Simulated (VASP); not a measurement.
**Bi: relaxation of cell and atoms with LDA**

The system is Bi.

```
CELL_PARAMETERS angstrom
0.00000 2.51984 2.51984
2.51984 0.00000 2.51984
2.51984 2.51984 0.00000
ATOMIC_POSITIONS crystal
Bi 0.00000 0.00000 0.00000
```

This isn't the form of Bi at room conditions, which is rhombohedral.

```
Program                : VASP 6.6.1
Task                   : relaxation of cell and atoms
Functional             : LDA
Potentials or basis    : VASP PAW LDA potentials, release 64 (Bi_d)
Cutoff                 : 500 eV
k mesh                 : 14 × 14 × 14
Occupations            : fermi-dirac, width 0.1 eV
Spin                   : no spin polarisation
Dipole correction      : no
Further INCAR settings : ALGO = Normal; EDIFF = 1e-07; IBRION = 2; EDIFFG = -0.005; NSW = 60; ISIF = 3
```

```yaml
Relaxed_volume: 29.59 Å³/atom
Relaxed_cell: a = 3.472 Å, b = 3.472 Å, c = 3.472 Å, α = 60.00°, β = 60.00°, γ = 60.00°
Space_group_after_relaxing_to_0.1_Å: Fm-3m (No. 225)
Energy_gained_by_relaxing: 32.9 meV/atom
Ionic_steps: 3
Pressure_after_relaxing: 0.0 GPa
Band_gap_on_the_k_mesh: zero (an odd number of electrons rules out a gap without spin polarisation)
```

The path:
```csv
step,energy change (eV),largest force (eV/Å),pressure (GPa),volume (Å³)
1,0.0000,0.0000,-4.06,32.00
2,-0.0227,0.0000,2.84,28.39
3,-0.0329,0.0000,0.02,29.59
```

Final structure:
```
CELL_PARAMETERS angstrom
0.00000 2.45498 2.45498
2.45498 0.00000 2.45498
2.45498 2.45498 0.00000
ATOMIC_POSITIONS crystal
Bi 0.00000 0.00000 0.00000
```

Levels at points of the mesh, in eV from the Fermi level:
```tsv
k point	band 3	band 4	band 5	band 6	band 7	band 8	band 9	band 10	band 11
(0.00, 0.00, 0.00)	-23.10	-23.02	-23.02	-14.01	5.19	5.19	5.19	9.06	9.52
(0.50, 0.00, 0.00)	-23.09	-22.93	-22.93	-10.89	-5.63	3.49	3.49	7.74	8.59
(0.50, 0.50, 0.00)	-22.94	-22.91	-22.91	-9.68	-4.78	0.29	0.29	4.13	5.33
```

Wall time 120 s on 1 thread of Intel(R) Xeon(R) Processor (Emerald Rapids), on a shared host, peak memory 0.17 GiB.

Caveat: spin-orbit coupling is left out, which moves the levels of the heavy elements.
